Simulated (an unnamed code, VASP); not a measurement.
Mo8H3C3S16: VASP beside the unnamed code

```xyz
60
Lattice="12.6400 0.0000 0.0000 -6.3200 10.9466 0.0000 0.0000 0.0000 18.6300" Properties=species:S:1:pos:R:3 pbc="T T T"
Mo    0.0086    0.0048    4.0658
Mo   -1.5717    2.7422    4.0659
Mo   -3.1521    5.4778    4.0705
Mo   -4.7324    8.2150    4.0704
Mo    3.1680    0.0063    4.0677
Mo    1.5885    2.7418    4.0600
Mo    0.0091    5.4776    4.0674
Mo   -1.5720    8.2149    4.0704
Mo    6.3272    0.0048    4.0659
Mo    4.7475    2.7418    4.0601
Mo    3.1679    5.4777    4.0597
Mo    1.5874    8.2144    4.0656
Mo    9.4880    0.0051    4.0674
Mo    7.9076    2.7421    4.0659
Mo    6.3266    5.4775    4.0676
Mo    4.7482    8.2143    4.0657
S     1.5874    0.9213    5.6285
S     1.5887    0.9147    2.5007
S     0.0115    3.6515    5.6283
S     0.0063    3.6555    2.5005
S    -1.5699    6.3891    5.6332
S    -1.5728    6.3907    2.5070
S    -3.1522    9.1295    5.6334
S    -3.1523    9.1264    2.5071
S     4.7484    0.9213    5.6285
S     4.7472    0.9147    2.5007
S     3.1680    3.6540    5.6125
S     3.1681    3.6537    2.4935
S     1.5918    6.3889    5.6281
S     1.5854    6.3911    2.5003
S     0.0091    9.1276    5.6316
S     0.0061    9.1262    2.5040
S     7.9067    0.9177    5.6301
S     7.9079    0.9172    2.5036
S     6.3245    3.6513    5.6285
S     6.3297    3.6555    2.5007
S     4.7440    6.3887    5.6282
S     4.7504    6.3910    2.5004
S     3.1678    9.1257    5.6298
S     3.1679    9.1274    2.5034
S    11.0692    0.9178    5.6300
S    11.0679    0.9171    2.5036
S     9.4880    3.6522    5.6318
S     9.4880    3.6554    2.5042
S     7.9057    6.3891    5.6333
S     7.9085    6.3907    2.5071
S     6.3264    9.1278    5.6317
S     6.3295    9.1262    2.5041
C     4.3727    2.9516    8.7102
C     3.1587    2.2603    8.7095
C     1.9526    2.9654    8.7093
C     1.9609    4.3624    8.7089
C     3.1750    5.0537    8.7096
C     4.3809    4.3487    8.7097
H     5.3134    2.4001    8.6966
H     3.1519    1.1698    8.6960
H     1.0058    2.4246    8.6951
H     1.0205    4.9145    8.6951
H     3.1802    6.1441    8.6958
H     5.3284    4.8885    8.6965
```

Alike in both runs: task single point; functional LDA; k mesh 1 × 1 × 1; occupations gaussian, width 0.03 eV; no spin polarisation.

```csv
,VASP,unnamed code
version,VASP 6.6.1,unnamed code
potentials or method,"VASP PAW LDA potentials, release 64 (Mo_sv, S, C, H)","scalar-relativistic, plane waves, PAW"
plane-wave cutoff (eV),520,420
valence electrons in the cell,446,446
```

The unnamed code gave:

| Property | Result |
| --- | --- |
| rms of the force components (eV/Å) | 0.240 |

What did VASP give for the same quantities?

rms of the force components (eV/Å): 0.232.

LDA's correlation is that of Perdew and Zunger in VASP and of Perdew and Wang (1992) in the unnamed code.

Run times:

- unnamed code: 8.8 s of wall time on 8 threads of an Intel Xeon Platinum 8259CL (Skylake/Cascade Lake), started by `dft run input.yaml --threads 8 --pin off --max-ram 15360MiB --backend cpu --events-out ev --progress --plain --runs-dir out`.

Each time is that of a single run on a shared host, so it is rough. A time includes anything else that the run computed. The unnamed code was a development build.
